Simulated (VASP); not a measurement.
Set up this calculation in VASP 6.6.1, as the native input.

```
Task                   : single point
Functional             : PBE
Potentials or basis    : VASP PAW PBE potentials, release 64 (Co, Sn_d)
Cutoff                 : 520 eV
k mesh                 : 12 × 12 × 12
Occupations            : gaussian, width 0.15 eV
Spin                   : no spin polarisation
Dipole correction      : no
Further INCAR settings : ALGO = Fast; EDIFF = 1e-06; NBANDS = 44
```

The structure of CoSn lies in POSCAR:

```
CoSn
1.0
    5.2965850066      0.0000000000      0.0000000000
   -2.6482925033      4.5869771690      0.0000000000
    0.0000000000      0.0000000000      3.8918646638
Co Sn
3 3
Direct
    0.0000000000      0.5000000000      0.0000000000
    0.5000000000      0.5000000000      0.0000000000
    0.5000000000      0.0000000000      0.0000000000
    0.6666666667      0.3333333333      0.5000000000
    0.3333333333      0.6666666667      0.5000000000
    0.0000000000      0.0000000000      0.0000000000
```

This cell differs from its parent crystal: strain +0.000 along x and y, -0.080 along z.

These files were run (other wordings do the same):

INCAR

```
PREC = Accurate
ENCUT = 520
EDIFF = 1E-6
ISMEAR = 0
SIGMA = 0.15
LREAL = False
LASPH = True
NELM = 100
ALGO = Fast
ISIF = 2
LWAVE = False
LCHARG = False
GGA = PE
NBANDS = 44
```

KPOINTS

```
Automatic mesh
0
Gamma
  12 12 12
```

Potentials or basis: VASP PAW PBE potentials, release 64 (Co, Sn_d).

Launch:

```sh
$ cat potpaw_PBE.64/Co/POTCAR potpaw_PBE.64/Sn_d/POTCAR > POTCAR
$ mpirun -np 1 vasp_std > vasp.out
```

Results of the run:

| Property | Result |
| --- | --- |
| Pressure | 14.1 GPa |
| Band gap on the k mesh | zero (an odd number of electrons rules out a gap without spin polarisation) |

Caveat: the cell differs from its parent crystal (strain +0.000 along x and y, -0.080 along z); the cell stands under pressure; spin-orbit coupling is left out, which moves the levels of the heavy elements; the run has no spin polarisation.

Run time: 11 min on 1 thread of Intel(R) Xeon(R) Platinum 8375C CPU @ 2.90GHz (Ice Lake), with other jobs on the host, peak memory 0.53 GiB.
